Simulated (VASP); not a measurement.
Runs of VASP 6.6.1 on Sn. The structure is that of space group Im-3m (No. 229), or close to it. The cells are those of the table. This isn't the form of Sn at room conditions, which is tetragonal (white tin).

| cell | gap on the mesh (eV) | pressure (GPa) |
| --- | --- | --- |
| a = 3.329 Å, angles 109.5°, 1 atom | none | -1.3 |
| a = 3.361 Å, angles 109.5°, 1 atom | none | (b) |
| a = 3.263 Å, angles 109.5°, 1 atom | none | 1.4 |
| a = 3.297 Å, angles 109.5°, 1 atom | none | 0.0 |
| a = 3.230 Å, angles 109.5°, 1 atom | none | (a) |

Alike in all rows: task single point; level PBE; potentials or basis VASP PAW PBE potentials, release 64 (Sn_d); no spin polarisation; k mesh 15 × 15 × 15; cutoff (eV) 520; smearing fermi-dirac 0.03 eV.

Q: Fill in the values left out.

A: (a) 3.2; (b) -2.4.

Caveats: spin-orbit coupling is left out, which moves the levels of the heavy elements; the cell stands under pressure (at least some runs).

A k mesh can miss the band edges, and the runs leave out spin-orbit coupling on Sn.

A gap of «none» marks levels without a gap at the run's occupations.

Run times: 5 timed runs behind this (PBE single point) needed 13 to 32 s of wall time each (median 30 s), on one MPI rank of Intel Xeon Platinum 8259CL (Skylake/Cascade Lake). Launch command: `mpirun -np 1 vasp_std > vasp.out`. The hosts were shared with other jobs, which can slow a run.
